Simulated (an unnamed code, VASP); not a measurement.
One calculation of YZr2O2, two programs

```
Y Zr O
1.0
    -1.96720    1.96720    4.81115
     1.96720   -1.96720    4.81115
     1.96720    1.96720   -4.81115
Y Zr O
1 2 2
Direct
  0.00000 0.00000 0.00000
  0.75000 0.25000 0.50000
  0.25000 0.75000 0.50000
  0.37500 0.37500 0.00000
  0.62500 0.62500 0.00000
```

Change from the starting cell: species swapped into the YSi2Ir2 type (I4/mmm, No. 139).

Alike in both runs: task relaxation of cell and atoms; functional PBE; k mesh 6 × 6 × 6; occupations gaussian, width 0.1 eV; no spin polarisation.

|  | VASP | unnamed code |
| --- | --- | --- |
| version | VASP 6.6.1 | unnamed code |
| potentials or method | VASP PAW PBE potentials, release 64 (Y_sv, Zr_sv, O), cutoff 600 eV | scalar-relativistic, plane waves, PAW |
| valence electrons in the cell | 47 | 47 |

|  | VASP | unnamed code | unnamed code less VASP |
| --- | --- | --- | --- |
| gap on the k mesh at the Fermi level, each at its own relaxed structure (eV) | none | none | - |
| relaxed volume (Å³/atom) | 20.53 | 20.56 | +0.023 |
| relaxed cell length with the largest relative difference (Å) | 6.456 | 6.476 | +0.0205 |

A gap of «none» marks a metal or a gap that the smearing closes.

The k mesh is coarse, so the values compare programs but aren't converged. Noted on VASP's run: the volume moved by over 15 %.

How long it took:

|  | VASP | unnamed code |
| --- | --- | --- |
| wall time | not given | 156 s |
| run on | 1 core | 1 thread |
| processor | AMD EPYC 9R45 (Zen 5) | Intel Xeon at 2.7 GHz |
| launch command | `mpirun -np 1 vasp_std > vasp.out` | `dft run input.yaml --threads 1 --pin off --max-ram 2560MiB --backend cpu --events-out ev --progress --plain --runs-dir out` |

Each run was timed once on a host shared with other jobs, which can slow it. The unnamed code's time covers its whole relaxation, of 22 steps. The unnamed code was a development build. These times show the scale of the cost.
